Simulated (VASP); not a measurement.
Set up this calculation in VASP 6.6.1, as the native input.

```yaml
Task: single point
Functional: PBE
Dispersion: D3(BJ)
Potentials_or_basis: VASP PAW PBE potentials, release 64 (W_sv, S)
Cutoff: 400 eV
k_mesh: 15 × 15 × 1
Occupations: gaussian, width 0.1 eV
Spin: no spin polarisation
Dipole_correction: yes
Further_INCAR_settings: ALGO = Normal; EDIFF = 1e-06; NBANDS = 20; NELMDL = -8
```

The structure of WS2 lies in POSCAR:

```
WS2
1.0
    3.2530000000      0.0000000000      0.0000000000
   -1.6265000000      2.8171806385      0.0000000000
    0.0000000000      0.0000000000     32.0000000000
W S
1 2
Direct
    0.0000000000      0.0000000000      0.5000000000
    0.3333333333      0.6666666667      0.5532343750
    0.6666666667      0.3333333333      0.4467656250
```

The input as run:

INCAR

```
PREC = Accurate
ENCUT = 400
EDIFF = 1E-6
ISMEAR = 0
SIGMA = 0.1
LREAL = F
LASPH = T
NELM = 120
ALGO = Normal
ISIF = 2
LWAVE = F
LCHARG = F
LDIPOL = T
IDIPOL = 3
DIPOL = 0.5 0.5 0.500
GGA = PE
IVDW = 12
NBANDS = 20
GGA_COMPAT = F
NELMDL = -8
```

KPOINTS

```
Automatic mesh
0
Gamma
  15 15 1
```

Potentials or basis: VASP PAW PBE potentials, release 64 (W_sv, S).

Launch:

```sh
$ cat potpaw_PBE.64/W_sv/POTCAR potpaw_PBE.64/S/POTCAR > POTCAR
$ mpirun -np 1 vasp_std > vasp.out
```

Results of the run:

```yaml
Largest_force: 2.035 eV/Å
Band_gap_on_the_k_mesh: zero (bands 13 and 14 overlap by 0.79 eV)
Dispersion_energy_per_atom: -0.284 eV
```

Caveat: spin-orbit coupling is left out, which moves the levels of the heavy elements.

It took 2.4 min on 1 thread of Intel(R) Xeon(R) Processor (Emerald Rapids), on a shared host, peak memory 0.38 GiB.
